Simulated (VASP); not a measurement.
Slab: TePdSe, a slab with vacuum.

```
Pd Se Te
1.0
     3.84299    0.00000    0.00000
    -1.92149    3.32812    0.00000
     0.00000    0.00000   30.36841
Pd Se Te
1 1 1
Cartesian
  0.0000 0.0000 9.0446
  0.0000 2.2187 10.3336
  1.9215 1.1094 7.6218
```

Base run:

```yaml
Program: VASP 6.6.1
Functional: r2SCAN
Potentials_or_basis: VASP PAW PBE potentials, release 64 (Pd, Se, Te)
Cutoff: 520 eV
k_mesh: 6 × 6 × 1
Occupations: gaussian, width 0.01 eV
Spin: no spin polarisation
```

Its results: band gap on the k mesh 0.56 eV, indirect (least direct gap 1.19 eV); largest force 0.018 eV/Å.

Q: The run is repeated on the same cell with these changes: functional from r2SCAN to PBEsol. What comes out?

A: Band gap on the k mesh 0.43 eV, indirect (least direct gap 1.00 eV); largest force 0.365 eV/Å.

r2SCAN gives the wider gap, since meta-GGAs in the generalised Kohn-Sham scheme recover part of the derivative discontinuity.

Caveats: the PAW data sets were made with another functional, which shifts forces and pressure a little; spin-orbit coupling is left out, which moves the levels of the heavy elements.

A k mesh can miss the band edges.

Wall-clock times with 3 atoms in the input: PBEsol single point, 2.5 min; r2SCAN single point, 12 min. They ran on one MPI rank of AMD EPYC 7R43 (Zen 3). Launch command: `mpirun -np 1 vasp_std > vasp.out`. Each time covers all that its run computed. The hosts were shared with other jobs.
